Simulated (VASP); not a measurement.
Input of a VASP 6.6.1 run:

Contents of INCAR:

```
SYSTEM = AlSi16
PREC     = Accurate       ! precision mode
ENCUT    = 520            ! plane-wave cutoff, eV
EDIFF    = 1E-6           ! SCF threshold, eV
ISMEAR   = 0              ! smearing method
SIGMA    = 0.05           ! smearing width, eV
LREAL    = Auto         
LASPH    = .TRUE.         ! aspherical terms in the spheres
NELM     = 150            ! most SCF steps
ALGO     = Normal         ! electronic algorithm
ISIF     = 2              ! what is computed and relaxed
LWAVE    = .FALSE.        ! write WAVECAR
LCHARG   = .FALSE.        ! write CHGCAR
ISPIN    = 2              ! spin polarisation
MAGMOM   = 0 0 0 0 0 0 0 0 0 0 0 0 0 0 0 0 0 ! initial moments
LORBIT   = 11             ! projections on sites
NBANDS   = 52             ! bands
```

File KPOINTS:

```
Automatic mesh
0
G
  2 2 2
  0 0 0
```

Contents of POSCAR:

```
AlSi16
1.0
    0.0000000000      5.4300000000      5.4300000000
    5.4300000000      0.0000000000      5.4300000000
    5.4300000000      5.4300000000      0.0000000000
Si Al
16 1
Direct
   -0.0436885820      0.0139499079      0.0148309392
    0.1219806630      0.1135372007      0.1141416206
    0.0039019337     -0.0258610497      0.5109840700
    0.1219864641      0.1135494475      0.6503188766
    0.0038746777      0.5103400552     -0.0251522099
    0.1220392265      0.6495968692      0.1141872928
    0.0038538674      0.5103301105      0.5109385820
    0.1695610497      0.6095523941      0.6103971455
    0.4939059853     -0.0008461326     -0.0012851750
    0.5822688766      0.1396077348      0.1392526703
    0.4939059853     -0.0008420810      0.5086127993
    0.6319666667      0.1164998158      0.6259657459
    0.4939550645      0.5089686924     -0.0012631676
    0.6319562615      0.6263890424      0.1160941989
    0.5436122468      0.4858459484      0.4854557090
    0.6319363720      0.6263848066      0.6259540516
    1.0629464088      0.3116075506      0.3126465930
```

Potentials or basis: VASP PAW LDA potentials, release 64 (Si, Al).

Run with:

```bash
$ cat potpaw_LDA.64/Si/POTCAR potpaw_LDA.64/Al/POTCAR > POTCAR
$ mpirun -np 1 vasp_std > vasp.out
```

Q: Estimate the largest force.

A: 0.060 eV/Å.

Q: Predict the pressure.

A: 2.0 GPa.

Q: Predict the net moment.

A: 0.00 μB per cell.

Stress tensor (GPa, compression positive):
```
 1.99  0.71  0.71
 0.71  1.99 -0.71
 0.71 -0.71  1.99
```

Caveat: the k points lie up to 0.50 Å⁻¹ apart; no moment was typed at the start, so none could form.

The LDA single point behind this (17 atoms in its input) took 4.8 min of wall time on one MPI rank of Intel Xeon 6975P-C (Granite Rapids). The host was shared, so the time is rough.
